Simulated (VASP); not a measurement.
# TiO2 (I4_1/amd) in VASP: a series of runs

Runs on TiO2. Level: PBE. Tasks: single point.

Program: VASP 6.6.1. These are calculated values, not measurements. Logs are shortened: lines on timing, memory, paths and dates and some standing lists are left out, and cuts for length are marked.

## 1. The cell of the first run

Symmetry: I4_1/amd, No. 141, tetragonal system. Conventional cell: a = 3.800 Å, b = 3.800 Å, c = 9.698 Å, α = 90.00°, β = 90.00°, γ = 90.00°. Ti (site symmetry -4m2) has 6 O at 1.95 to 2.00 Å within 2.6 Å. Within 2.6 Å of O (site symmetry 2mm) lie 3 Ti at 1.95 to 2.00 Å and 2 O at 2.47 Å.

## 2. Single point, PBE

Input file INCAR:

```
SYSTEM = TiO2
PREC = Accurate
ENCUT = 520
EDIFF = 1E-6
ISMEAR = 0
SIGMA = 0.1
LREAL = .FALSE.
LASPH = .TRUE.
NELM = 100
ALGO = Normal
ISIF = 2
LWAVE = .FALSE.
LCHARG = .FALSE.
GGA = PE
NBANDS = 33
```

Input file KPOINTS:

```
Automatic mesh
0
G
  8 8 8
  0 0 0
```

Input file POSCAR:

```
TiO2
1.0
   -1.9001769157      1.9001769157      4.8490344533
    1.9001769157     -1.9001769157      4.8490344533
    1.9001769157      1.9001769157     -4.8490344533
Ti O
2 4
Direct
    0.0000000000      0.0000000000      0.0000000000
    0.7500000000      0.2500000000      0.5000000000
    0.7937060255      0.7937060255      0.0000000000
    0.2062939745      0.2062939745      0.0000000000
    0.9562939745      0.4562939745      0.5000000000
    0.5437060255      0.0437060255      0.5000000000
```

Potentials or basis: VASP PAW PBE potentials, release 64 (Ti_sv, O).

The run is started by

```sh
cat potpaw_PBE.64/Ti_sv/POTCAR potpaw_PBE.64/O/POTCAR > POTCAR
mpirun -np 1 vasp_std > vasp.out
```

OUTCAR:

```text
SYSTEM = TiO2
   PREC = Accurate
   ENCUT = 520
   EDIFF = 1E-6
   ISMEAR = 0
   LREAL = .FALSE.
   LASPH = .TRUE.
   NELM = 100
   ISIF = 2
   GGA = PE

 ion  position               nearest neighbor table
   1  0.000  0.000  0.000-   6 1.95   5 1.95   6 1.95   5 1.95   4 2.00   3 2.00
   2  0.750  0.250  0.500-   3 1.95   4 1.95   3 1.95   4 1.95   5 2.00   6 2.00
   3  0.794  0.794  0.000-   2 1.95   2 1.95   1 2.00
   4  0.206  0.206  0.000-   2 1.95   2 1.95   1 2.00
   5  0.956  0.456  0.500-   1 1.95   1 1.95   2 2.00
   6  0.544  0.044  0.500-   1 1.95   1 1.95   2 2.00

  LATTYP: Found a body centered tetragonal cell.
 ALAT       =     3.8003538314
 C/A-ratio  =     2.5518857814

  Lattice vectors:

 A1 = (  -1.9001769157,   1.9001769157,   4.8490344533)
 A2 = (   1.9001769157,  -1.9001769157,   4.8490344533)
 A3 = (   1.9001769157,   1.9001769157,  -4.8490344533)

Analysis of symmetry for initial positions (statically):
=====================================================================
 Subroutine PRICEL returns:
 Original cell was already a primitive cell.

 Routine SETGRP: Setting up the symmetry group for a
 body centered tetragonal supercell.

 Subroutine GETGRP returns: Found 16 space group operations
 (whereof  8 operations were pure point group operations)
 out of a pool of 16 trial point group operations.

The static configuration has the point symmetry D_2d.
 The point group associated with its full space group is D_4h.

Analysis of symmetry for dynamics (positions and initial velocities):
=====================================================================
 Subroutine PRICEL returns:
 Original cell was already a primitive cell.

 Routine SETGRP: Setting up the symmetry group for a
 body centered tetragonal supercell.

 Subroutine GETGRP returns: Found 16 space group operations
 (whereof  8 operations were pure point group operations)
 out of a pool of 16 trial point group operations.

The dynamic configuration has the point symmetry D_2d.
 The point group associated with its full space group is D_4h.

 Subroutine INISYM returns: Found 16 space group operations
 (whereof  8 operations are pure point group operations),
 and found     1 'primitive' translations

----------------------------------------------------------------------------------------

                                     Primitive cell

  volume of cell :      70.0331

  direct lattice vectors                    reciprocal lattice vectors
    -1.900176916  1.900176916  4.849034453     0.000000000  0.263133393  0.103113311
     1.900176916 -1.900176916  4.849034453     0.263133393  0.000000000  0.103113311
     1.900176916  1.900176916 -4.849034453     0.263133393  0.263133393  0.000000000

  length of vectors
     5.543868663  5.543868663  5.543868663     0.282615530  0.282615530  0.372126814

  position of ions in fractional coordinates (direct lattice)
     0.000000000  0.000000000  0.000000000
     0.750000000  0.250000000  0.500000000
     0.793706026  0.793706026  0.000000000
     0.206293974  0.206293974  0.000000000
     0.956293974  0.456293974  0.500000000
     0.543706026  0.043706026  0.500000000

  ion indices of the primitive-cell ions
   primitive index   ion index
                 1           1
                 2           2
                 3           3
                 4           4
                 5           5
                 6           6

----------------------------------------------------------------------------------------

 KPOINTS: Automatic mesh

Automatic generation of k-mesh.
 Grid dimensions read from file:
 generate k-points for:    8    8    8

 Generating k-lattice:

  Cartesian coordinates                     Fractional coordinates (reciprocal lattice)
     0.000000000  0.032891674  0.012889164     0.125000000  0.000000000 -0.000000000
     0.032891674  0.000000000  0.012889164     0.000000000  0.125000000 -0.000000000
     0.032891674  0.032891674  0.000000000     0.000000000  0.000000000  0.125000000

  Length of vectors
     0.035326941  0.035326941  0.046515852

  Shift w.r.t. Gamma in fractional coordinates (k-lattice)
     0.000000000  0.000000000  0.000000000

 Subroutine IBZKPT returns following result:
 ===========================================

 Found     59 irreducible k-points:

 Following reciprocal coordinates:
            Coordinates               Weight
  0.000000  0.000000  0.000000      1.000000
  0.125000 -0.000000  0.000000      8.000000
  0.250000 -0.000000  0.000000      8.000000
  0.375000 -0.000000  0.000000      8.000000
  0.500000 -0.000000  0.000000      4.000000
  0.125000  0.125000  0.000000      8.000000
[... 16 lines left out ...]
  0.250000  0.125000  0.125000     16.000000
  0.375000  0.125000  0.125000      8.000000
 [... further k-points ...]
   k-points           NKPTS =     59   k-points in BZ     NKDIM =     59   number of bands    NBANDS=     33
   number of dos      NEDOS =    301   number of ions     NIONS =      6
   total plane-waves  NPLWV =  74088
   dimension x,y,z NGX =    42 NGY =   42 NGZ =   42
   dimension x,y,z NGXF=    84 NGYF=   84 NGZF=   84
   ions per type =               2   4
   NGX,Y,Z   is equivalent  to a cutoff of  12.59, 12.59, 12.59 a.u.
   NGXF,Y,Z  is equivalent  to a cutoff of  25.19, 25.19, 25.19 a.u.
 SYSTEM =  TiO2
   PREC   = accura    normal or accurate (medium, high low for compatibility)
   ISTART =      0    job   : 0-new  1-cont  2-samecut
   ICHARG =      2    charge: 1-file 2-atom 10-const
   ISPIN  =      1    spin polarized calculation?
   LNONCOLLINEAR =      F non collinear calculations
   LSORBIT =      F    spin-orbit coupling
   LASPH  =      T    aspherical Exc in radial PAW
   ENCUT  =  520.0 eV  38.22 Ry    6.18 a.u.  10.31 10.31 10.31*2*pi/ulx,y,z
   NELM   =    100;   NELMIN=  2; NELMDL= -5     # of ELM steps
   EDIFF  = 0.1E-05   stopping-criterion for ELM
   LREAL  =      F    real-space projection
   EDIFFG = 0.1E-04   stopping-criterion for IOM
   NSW    =      0    number of steps for IOM
   IBRION =     -1    ionic relax: 0-MD 1-quasi-New 2-CG
   NFREE  =      0    steps in history (QN), initial steepest desc. (CG)
   ISIF   =      2    stress and relaxation
   ISYM   =      2    0-nonsym 1-usesym 2-fastsym
   POTIM  = 0.5000    time-step for ionic-motion
   TEBEG  =    0.0;   TEEND  =   0.0 temperature during run
   PSTRESS=    0.0 pullay stress
   NELECT =      48.0000    total number of electrons
   NUPDOWN=      -1.0000    fix difference up-down
   EMIN   =  10.00;   EMAX   =-10.00  energy-range for DOS
   EFERMI =   0.00;   METHOD = LEGACY
   ISMEAR =     0;   SIGMA  =   0.10  broadening in eV -4-tet -1-fermi 0-gaus
   EFERMI_NEDOS =   21; number of points for ismear=-14 and -15
   IALGO  =     38    algorithm
   IMIX   =      4    mixing-type and parameters
     AMIX     =   0.40;   BMIX     =  1.00
     AMIX_MAG =   1.60;   BMIX_MAG =  1.00
  volume/ion in A,a.u.               =      11.67        78.77
  Fermi-wavevector in a.u.,A,eV,Ry     =   1.443403  2.727635 28.346526  2.083411
  Thomas-Fermi vector in A             =   2.561814
   LORBIT       =      0    0 simple, 1 ext, 2 COOP (PROOUT), +10 PAW based schemes
   GGA     = PE    functional components
   LHFCALC =     F    Hartree Fock is set to
   AEXX    =    0.0000 exact exchange contribution
   IVDW    =     0    specifies the selected vdW correction
   LEPSILON=     F    determine dielectric tensor
   LRPA    =     F    only Hartree local field effects (RPA)
 non-spin polarized calculation
 Gauss-broadening in eV      SIGMA  =   0.10
  energy-cutoff  :      520.00
  volume of cell :       70.03
 maximum number of plane-waves:      1899
 NGX is ok and might be reduce to    42
   NGX = 21   NGY = 21   NGZ = 21

 number of electron      47.9999997 magnetization

 Free energy of the ion-electron system (eV)
  ---------------------------------------------------
  ext. energy  EPLUGINS =         0.00000000
  ---------------------------------------------------
  free energy    TOTEN  =       -53.86472740 eV

  energy without entropy =      -53.86472740  energy(sigma->0) =      -53.86472740

 E-fermi :   3.5611     XC(G=0): -10.5885

 val. band max:        3.1091629510   @ k =  -0.3750   0.3750   0.0000
 cond. band min:       5.2478186327   @ k =   0.0000   0.0000   0.0000
 fundamental gap:      2.1386556817
 Fermi energy:         3.5610678850

 k-point     1 :       0.0000    0.0000    0.0000
  band No.  band energies     occupation
      1     -53.3204      2.00000
      2     -53.2693      2.00000
      3     -29.7495      2.00000
      4     -29.5304      2.00000
      5     -29.5304      2.00000
      6     -29.4689      2.00000
[... 25 lines left out ...]
     32       8.2022      0.00000
     33       8.3329      0.00000

 k-point     2 :       0.1250   -0.0000    0.0000
  band No.  band energies     occupation
      1     -53.3187      2.00000
      2     -53.2705      2.00000
      3     -29.7455      2.00000
      4     -29.5483      2.00000
      5     -29.5317      2.00000
      6     -29.4765      2.00000
[... 25 lines left out ...]
     32       8.4630      0.00000
     33       8.7148      0.00000

 k-point     3 :       0.2500   -0.0000    0.0000
  band No.  band energies     occupation
      1     -53.3140      2.00000
      2     -53.2736      2.00000
      3     -29.7358      2.00000
      4     -29.5894      2.00000
      5     -29.5344      2.00000
      6     -29.4921      2.00000
[... 25 lines left out ...]
     32       8.8368      0.00000
     33       9.1638      0.00000

 k-point     4 :       0.3750   -0.0000    0.0000
  band No.  band energies     occupation
      1     -53.3084      2.00000
      2     -53.2778      2.00000
      3     -29.7258      2.00000
      4     -29.6306      2.00000
      5     -29.5367      2.00000
      6     -29.5025      2.00000
[... 673 lines left out ...]
     32       9.5295      0.00000
     33       9.9159      0.00000

 k-point    23 :       0.2500    0.1250    0.1250
  band No.  band energies     occupation
      1     -53.3038      2.00000
      2     -53.2803      2.00000
      3     -29.7249      2.00000
      4     -29.6495      2.00000
      5     -29.5691      2.00000
      6     -29.5311      2.00000
[... 25 lines left out ...]
     32       9.5817      0.00000
     33      10.0822      0.00000

 k-point    24 :       0.3750    0.1250    0.1250
  band No.  band energies     occupation
      1     -53.3008      2.00000
      2     -53.2827      2.00000
      3     -29.7198      2.00000
      4     -29.6666      2.00000
      5     -29.5707      2.00000
      6     -29.5369      2.00000
[... 25 lines left out ...]
     32       9.5657      0.00000
     33      10.1168      0.00000

 [... further k-points ...]
[... 5 lines left out ...]
  --------------------------------------------------------------------------------------
  -------------------------------------------------------------------------------------
  Total        0.2090223      0.2090223      0.3999570      0.0000000      0.0000000      0.0000000
  in kB        4.7818937      4.7818937      9.1499887      0.0000000      0.0000000      0.0000000
  external PRESSURE =       6.2379254 kB  Pullay stress =       0.0000000 kB

 VOLUME and BASIS-vectors are now :
 -----------------------------------------------------------------------------
  energy-cutoff  :      520.00
  volume of cell :       70.03
      direct lattice vectors                 reciprocal lattice vectors
    -1.900176916  1.900176916  4.849034453     0.000000000  0.263133393  0.103113311
     1.900176916 -1.900176916  4.849034453     0.263133393  0.000000000  0.103113311
     1.900176916  1.900176916 -4.849034453     0.263133393  0.263133393  0.000000000

 POSITION                                       TOTAL-FORCE (eV/Angst)
 -----------------------------------------------------------------------------------
      0.00000      0.00000      0.00000        -0.000000     -0.000000      0.000000
     -0.00000      1.90018      2.42452        -0.000000     -0.000000      0.000000
      0.00000      0.00000      7.69742         0.000000      0.000000     -0.046061
      0.00000      0.00000      2.00065        -0.000000     -0.000000      0.046061
     -0.00000      1.90018      4.42517         0.000000      0.000000      0.046061
      0.00000      1.90018      0.42386         0.000000      0.000000     -0.046061
 -----------------------------------------------------------------------------------
    total drift:                               -0.000000     -0.000000      0.000000

  FREE ENERGIE OF THE ION-ELECTRON SYSTEM (eV)
  ---------------------------------------------------
  free  energy   TOTEN  =       -53.8647274040 eV

  energy  without entropy=      -53.8647274040  energy(sigma->0) =      -53.86472740
```

Wall time 2.4 min (1 thread of Intel Xeon 6975P-C (Granite Rapids), shared host); peak memory 0.3 GiB.

What came out:

```
Free energy            : -53.8647 eV
Pressure               : 0.6 GPa
Largest force          : 0.046 eV/Å
Band gap on the k mesh : 2.14 eV (least direct gap 2.41 eV)
```

Forces in eV/Å, atoms in the order of the input:
```
Ti   0.000  0.000  0.000
Ti   0.000  0.000  0.000
O    0.000  0.000 -0.046
O    0.000  0.000  0.046
O    0.000  0.000  0.046
O    0.000  0.000 -0.046
```

A k mesh can miss the band edges.

## 3. Single point, PBE

Input file INCAR:

```
SYSTEM = TiO2
PREC     = Accurate       ! precision mode
ENCUT    = 520            ! plane-wave cutoff, eV
EDIFF    = 1E-7           ! SCF threshold, eV
ISMEAR   = 0              ! smearing method
SIGMA    = 0.02           ! smearing width, eV
LREAL    = .FALSE.        ! projectors in reciprocal space
LASPH    = .TRUE.         ! aspherical terms in the spheres
NELM     = 60             ! most SCF steps
ALGO     = Normal         ! electronic algorithm
ISIF     = 2              ! what is computed and relaxed
LWAVE    = .FALSE.        ! write WAVECAR
LCHARG   = .FALSE.        ! write CHGCAR
GGA      = PE             ! functional
NBANDS   = 33             ! bands
```

Input file KPOINTS:

```
Automatic mesh
0
G
  10 10 10
  0 0 0
```

Input file POSCAR:

```
TiO2
1.0
   -1.8997259864      1.8997259864      4.8487524507
    1.8997259864     -1.8997259864      4.8487524507
    1.8997259864      1.8997259864     -4.8487524507
Ti O
2 4
Direct
    0.0000000000      0.0000000000      0.0000000000
    0.7500000000      0.2500000000      0.5000000000
    0.7935048997      0.7935048997      0.0000000000
    0.2064951003      0.2064951003      0.0000000000
    0.9564951003      0.4564951003      0.5000000000
    0.5435048997      0.0435048997      0.5000000000
```

Potentials or basis: VASP PAW PBE potentials, release 64 (Ti_sv, O).

The run is started by

```sh
cat potpaw_PBE.64/Ti_sv/POTCAR potpaw_PBE.64/O/POTCAR > POTCAR
mpirun -np 1 vasp_std > vasp.out
```

It took 5.4 min on 1 thread of Intel Xeon 6975P-C (Granite Rapids), shared host; peak memory 0.36 GiB.

The run converged. Its results:

```
Free energy            : -53.8648 eV
Pressure               : 0.7 GPa
Largest force          : 0.018 eV/Å
Band gap on the k mesh : 2.11 eV (least direct gap 2.41 eV)
```

Forces in eV/Å, atoms in the order of the input:
```
Ti   0.000  0.000  0.000
Ti   0.000  0.000  0.000
O    0.000  0.000 -0.018
O    0.000  0.000  0.018
O    0.000  0.000  0.018
O    0.000  0.000 -0.018
```

Stress tensor (GPa, compression positive):
```
0.62 0.00 0.00
0.00 0.62 0.00
0.00 0.00 0.72
```

Levels at points of the mesh, in eV from the valence-band top:
```tsv
k point	band 21	band 22	band 23	band 24	band 25	band 26	band 27	band 28
(0.00, 0.00, 0.00)	-0.79	-0.78	-0.41	-0.41	2.11	2.78	3.97	3.97
(0.50, 0.00, 0.00)	-1.88	-0.87	-0.84	-0.63	3.19	3.46	3.51	3.52
(0.50, 0.50, 0.00)	-1.97	-1.97	-0.04	-0.04	3.21	3.21	3.69	3.69
(0.50, 0.50, 0.50)	-1.23	-1.23	-0.09	-0.09	2.43	2.43	3.69	3.69
```
